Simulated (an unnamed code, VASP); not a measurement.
# One calculation of Mn3SiB, two programs

```xyz
5
Lattice="3.8064 0.0000 0.0000 0.0000 3.8064 0.0000 0.0000 0.0000 3.8064" Properties=species:S:1:pos:R:3 pbc="T T T"
Si    0.0000    0.0000    0.0000
B     1.9032    1.9032    1.9032
Mn    1.9032    1.9032    0.0000
Mn    1.9032    0.0000    1.9032
Mn    0.0000    1.9032    1.9032
```

Alike in both runs: task single point; functional r2SCAN; k mesh 10 × 10 × 10; occupations gaussian, width 0.1 eV; collinear spin.

|  | VASP | unnamed code |
| --- | --- | --- |
| version | VASP 6.6.1 | unnamed code |
| potentials or method | VASP PAW PBE potentials, release 64 (Si, B, Mn_pv) | scalar-relativistic, plane waves, PAW |
| plane-wave cutoff (eV) | 520 | 500 |
| valence electrons in the cell | 46 | 52 |

VASP gave:

```
gap on the k mesh at the Fermi level (eV)                     : none
pressure (GPa)                                                : 18.1
net moment per atom (μB)                                      : 1.61
size of the moment on the site where the two differ most (μB) : 2.82
```

Question: Estimate the unnamed code's values.

Answer: gap on the k mesh at the Fermi level (eV): none; pressure (GPa): 17.6; net moment per atom (μB): 1.61; size of the moment on the site where the two differ most (μB): 2.47.

VASP's potentials were made for PBE, not for r2SCAN. Site moments also hang on the region over which each program counts them. A gap of «none» marks a metal or a gap that the smearing closes. The functional is the same, so the differences come from potentials, cutoffs and numerics. VASP's potentials hold 46 valence electrons a cell and the unnamed code's 52, so a difference there can come from the potentials and not from the codes. The unnamed code's warnings: stability check not made.

Run times:

|  | VASP | unnamed code |
| --- | --- | --- |
| wall time | not given | 91 s |
| run on | 1 core | 1 thread |
| processor | AMD EPYC 9R45 (Zen 5) | Intel Xeon at 2.5 GHz (Skylake/Cascade Lake) |
| launch command | `mpirun -np 1 vasp_std > vasp.out` | `dft run input.yaml --threads 1 --pin off --max-ram 2560MiB --backend cpu --events-out ev --progress --plain --runs-dir out` |

Each time is that of a single run on a host shared with other jobs, which can slow it. A time includes anything else that the run computed. The unnamed code was a development build.
